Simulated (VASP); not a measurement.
Input of a VASP 6.6.1 run:

File INCAR:

```
SYSTEM = NdIn
PREC = Accurate
ENCUT = 600
EDIFF = 1E-6
ISMEAR = -1
SIGMA = 0.15
LREAL = .False.
LASPH = .True.
NELM = 200
ALGO = Normal
ISIF = 2
LWAVE = .False.
LCHARG = .False.
ISPIN = 2
MAGMOM = 2.1 0
LORBIT = 11
LMAXMIX = 6
GGA = PS
IVDW = 13
NBANDS = 24
GGA_COMPAT = .False.
```

File KPOINTS:

```
Automatic mesh
0
Gamma
  6 6 6
  0.5 0.5 0.5
```

File POSCAR:

```
NdIn
1.0
    3.8678388400      0.0000000000      0.0000000000
    0.0000000000      3.8678388400      0.0000000000
    0.0000000000      0.0000000000      3.8678388400
Nd In
1 1
Direct
    0.0000000000      0.0000000000      0.0000000000
    0.5000000000      0.5000000000      0.5000000000
```

Potentials or basis: VASP PAW PBE potentials, release 64 (Nd, In_d).

The run is started by

```sh
$ cat potpaw_PBE.64/Nd/POTCAR potpaw_PBE.64/In_d/POTCAR > POTCAR
$ mpirun -np 1 vasp_std > vasp.out
```

Q: Predict the pressure.

A: -2.3 GPa.

Q: What does it give for the net moment?

A: 3.71 μB per cell.

Q: Estimate the site moments.

A: Nd +3.22; In +0.00 μB.

Caveat: the magnetic or orbital state may not be the lowest; the PAW data sets were made with another functional, which shifts forces and pressure a little. The state reached can hang on the start; a lower one may exist.

Cost: the PBEsol+D4 single point behind this (2 atoms in its input) needed 76 s (wall time) on one MPI rank of Intel Xeon (Emerald Rapids). The host was shared with other jobs, which can slow a run.
